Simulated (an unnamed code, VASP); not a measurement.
BeS4 in VASP and in the unnamed code

File INCAR:

```
  PREC = Accurate
  ENCUT = 600
  EDIFF = 1E-6
  ISMEAR = 0
  SIGMA = 0.1
  LREAL = False
  LASPH = True
  NELM = 80
  ALGO = Normal
  ISIF = 3
  LWAVE = False
  LCHARG = False
  GGA = PE
  IBRION = 2
  NSW = 90
  EDIFFG = -0.04
```

Contents of KPOINTS:

```
Automatic mesh
0
Gamma
  4 4 4
```

Contents of POSCAR:

```
BeS4
1.0
   -2.9612045700      2.9612045700      2.9612045700
    2.9612045700     -2.9612045700      2.9612045700
    2.9612045700      2.9612045700     -2.9612045700
Be S
1 4
Direct
    0.0000000000      0.0000000000      0.0000000000
    0.0000000000      0.0000000000      0.5000000000
    0.0000000000      0.5000000000      0.0000000000
    0.5000000000      0.0000000000      0.0000000000
    0.5000000000      0.5000000000      0.5000000000
```

Input for the unnamed code:

```yaml
crystal:
  lattice:
    - [-2.96120457, 2.96120457, 2.96120457]
    - [2.96120457, -2.96120457, 2.96120457]
    - [2.96120457, 2.96120457, -2.96120457]
  atoms:
    - { symbol: Be, position: [0.0, 0.0, 0.0] }
    - { symbol: S, position: [0.0, 0.0, 0.5] }
    - { symbol: S, position: [0.0, 0.5, 0.0] }
    - { symbol: S, position: [0.5, 0.0, 0.0] }
    - { symbol: S, position: [0.5, 0.5, 0.5] }
basis:
  ecutwfc: 420
kpoints:
  mp_grid: { grid: [4, 4, 4] }
hamiltonian:
  xc: pbe
scf:
  occupations: { method: gaussian, width: 0.1 }
  lower_state_search: "off"
output:
  forces: true
  stress: true
  eigenvalues: true
relax:
  adjacent_minimum: "off"
  f_tol: 0.04
  max_steps: 70
  cell: { stress_tol: 0.4 }
```

Change from the starting cell: species swapped into the CrGa4 type (Im-3m, No. 229).

Alike in both runs: task relaxation of cell and atoms; functional PBE; k mesh 4 × 4 × 4; occupations gaussian, width 0.1 eV; no spin polarisation.

```csv
,VASP,unnamed code
version,VASP 6.6.1,unnamed code
potentials or method,"VASP PAW PBE potentials, release 64 (Be, S), cutoff 600 eV","scalar-relativistic, plane waves, PAW"
valence electrons in the cell,26,26
```

|  | VASP | unnamed code | unnamed code less VASP |
| --- | --- | --- | --- |
| gap on the k mesh at the Fermi level, each at its own relaxed structure (eV) | none | none | - |
| relaxed volume (Å³/atom) | 16.67 | 16.73 | +0.059 |
| relaxed cell length with the largest relative difference (Å) | 4.767 | 4.772 | +0.0056 |

A gap of «none» marks a metal or a gap that the smearing closes.

The k mesh is coarse, so the values compare programs but aren't converged. Noted on VASP's run: the volume moved by over 15 %.

Run times:

- unnamed code: 5.6 s of wall time on 1 thread of an Intel Xeon Platinum 8488C (Sapphire Rapids), started by `dft run input.yaml --threads 1 --pin off --max-ram 2560MiB --backend cpu --events-out ev --progress --plain --runs-dir out`.

Each time is that of a single run on a host shared with other jobs, which can slow it. The unnamed code's time covers its whole relaxation, of 5 steps. The unnamed code was a development build. These times show the scale of the cost.
